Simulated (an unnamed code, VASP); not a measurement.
# Al3Cu: VASP beside the unnamed code

Contents of POSCAR:

```
Al3Cu
1.0
    3.9288933396      0.0000000000      0.0000000000
    0.0000000000      3.9288933396      0.0000000000
    0.0000000000      0.0000000000      3.9288933396
Al Cu
3 1
Direct
    0.0000000000      0.5000000000      0.5000000000
    0.5000000000      0.0000000000      0.5000000000
    0.5000000000      0.5000000000      0.0000000000
    0.0000000000      0.0000000000      0.0000000000
```

Contents of INCAR.step1:

```
PREC = Accurate
ENCUT = 520
ISMEAR = 0
SIGMA = 0.1
LREAL = False
LASPH = True
NELM = 80
NBANDS = 18
GGA = PE
ALGO = Normal
EDIFF = 1E-4
LWAVE = True
LCHARG = False
```

INCAR.step2

```
PREC = Accurate
ENCUT = 520
EDIFF = 1E-6
ISMEAR = 0
SIGMA = 0.1
LREAL = False
LASPH = True
NELM = 80
ALGO = Normal
ISIF = 2
LWAVE = False
LCHARG = False
METAGGA = R2SCAN
LMIXTAU = True
NBANDS = 18
ISTART = 1
```

File KPOINTS:

```
Automatic mesh
0
Gamma
  12 12 12
```

Input for the unnamed code:

```yaml
crystal:
  lattice:
    - [3.9288933396, 0.0, 0.0]
    - [0.0, 3.9288933396, 0.0]
    - [0.0, 0.0, 3.9288933396]
  atoms:
    - { symbol: Al, position: [0.0, 0.5, 0.5] }
    - { symbol: Al, position: [0.5, 0.0, 0.5] }
    - { symbol: Al, position: [0.5, 0.5, 0.0] }
    - { symbol: Cu, position: [0.0, 0.0, 0.0] }
basis:
  ecutwfc: 500
kpoints:
  mp_grid: { grid: [12, 12, 12] }
  band_path:
    path:
      - [[0.0, 0.0, 0.0], [0.0, 0.5, 0.0], [0.5, 0.5, 0.0], [0.0, 0.0, 0.0], [0.5, 0.5, 0.5], [0.0, 0.5, 0.0]]
      - [[0.5, 0.5, 0.5], [0.5, 0.5, 0.0]]
    npoints: 14
hamiltonian:
  xc: r2scan
scf:
  occupations: { method: gaussian, width: 0.1 }
  n_extra_bands: 10
output:
  forces: true
  stress: true
  eigenvalues: true
  populations: true
  dos: { projected: true, de: 0.02, nscf_kmesh: { grid: [18, 18, 18] } }
  bader: true
```

Alike in both runs: task single point; functional r2SCAN; k mesh 12 × 12 × 12; occupations gaussian, width 0.1 eV; no spin polarisation.

|  | VASP | unnamed code |
| --- | --- | --- |
| version | VASP 6.6.1 | unnamed code |
| potentials or method | VASP PAW PBE potentials, release 64 (Al, Cu), cutoff 520 eV | scalar-relativistic, plane waves, PAW |
| valence electrons in the cell | 20 | 28 |

```csv
,VASP,unnamed code,unnamed code less VASP
gap on the k mesh at the Fermi level (eV),none,none,-
pressure (GPa),-3.2,-3.0,+0.13
```

VASP's potentials were made for PBE, not for r2SCAN. A gap of «none» marks a metal or a gap that the smearing closes. VASP's potentials hold 20 valence electrons a cell and the unnamed code's 28, so a difference there can come from the potentials and not from the codes.

Cost of the runs:

|  | VASP | unnamed code |
| --- | --- | --- |
| wall time | not given | 66 s |
| run on | 1 core | 1 thread |
| processor | Intel Xeon 8259CL | Arm Neoverse V1 |
| launch command | `mpirun -np 1 vasp_std > vasp.out` | `dft run input.yaml --threads 1 --pin off --max-ram 2560MiB --backend cpu --events-out ev --progress --plain --runs-dir out` |

Each time is that of a single run on a host shared with other jobs, which can slow it. A run may also have computed things that aren't shown. The unnamed code was a development build. These times show the scale of the cost.
